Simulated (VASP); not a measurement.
Wanted: the native input for a VASP 6.6.1 run.

- Task: single point
- Functional: PBE
- Dispersion: D3(BJ)
- Potentials or basis: VASP PAW PBE potentials, release 64 (Hf_pv, S)
- Cutoff: 400 eV
- k mesh: 9 × 9 × 1
- Occupations: gaussian, width 0.02 eV
- Spin: no spin polarisation
- Dipole correction: yes
- Further INCAR settings: ALGO = Normal; EDIFF = 1e-06; NBANDS = 18; NELMDL = -8

The structure of HfS2 lies in POSCAR:

```
HfS2
1.0
    3.4740000000      0.0000000000      0.0000000000
   -1.7370000000      3.0085722527      0.0000000000
    0.0000000000      0.0000000000     32.0000000000
Hf S
1 2
Direct
    0.0000000000      0.0000000000      0.5000000000
    0.3333333333      0.6666666667      0.5419375000
    0.6666666667      0.3333333333      0.4580625000
```

The input as run:

INCAR

```
SYSTEM = HfS2
PREC     = Accurate       ! precision mode
ENCUT    = 400            ! plane-wave cutoff, eV
EDIFF    = 1E-6           ! SCF threshold, eV
ISMEAR   = 0              ! smearing method
SIGMA    = 0.02           ! smearing width, eV
LREAL    = .FALSE.        ! projectors in reciprocal space
LASPH    = .TRUE.         ! aspherical terms in the spheres
NELM     = 120            ! most SCF steps
ALGO     = Normal         ! electronic algorithm
ISIF     = 2              ! what is computed and relaxed
LWAVE    = .FALSE.        ! write WAVECAR
LCHARG   = .FALSE.        ! write CHGCAR
LDIPOL   = .TRUE.       
IDIPOL   = 3            
DIPOL    = 0.5 0.5 0.500
GGA      = PE             ! functional
IVDW     = 12             ! dispersion correction
NBANDS   = 18             ! bands
GGA_COMPAT= .FALSE.      
NELMDL   = -8
```

KPOINTS

```
regular mesh
0
G
  9 9 1
  0 0 0
```

Potentials or basis: VASP PAW PBE potentials, release 64 (Hf_pv, S).

Launch:

```console
$ cat potpaw_PBE.64/Hf_pv/POTCAR potpaw_PBE.64/S/POTCAR > POTCAR
$ mpirun -np 1 vasp_std > vasp.out
```

It gave:

- Largest force: 2.604 eV/Å
- Band gap on the k mesh: 1.24 eV (least direct gap 1.97 eV)
- Dispersion energy per atom: -0.255 eV

Caveat: spin-orbit coupling is left out, which moves the levels of the heavy elements.

It took 2.2 min on 1 thread of Intel Xeon 8481C, with other jobs on the host, peak memory 0.33 GiB.
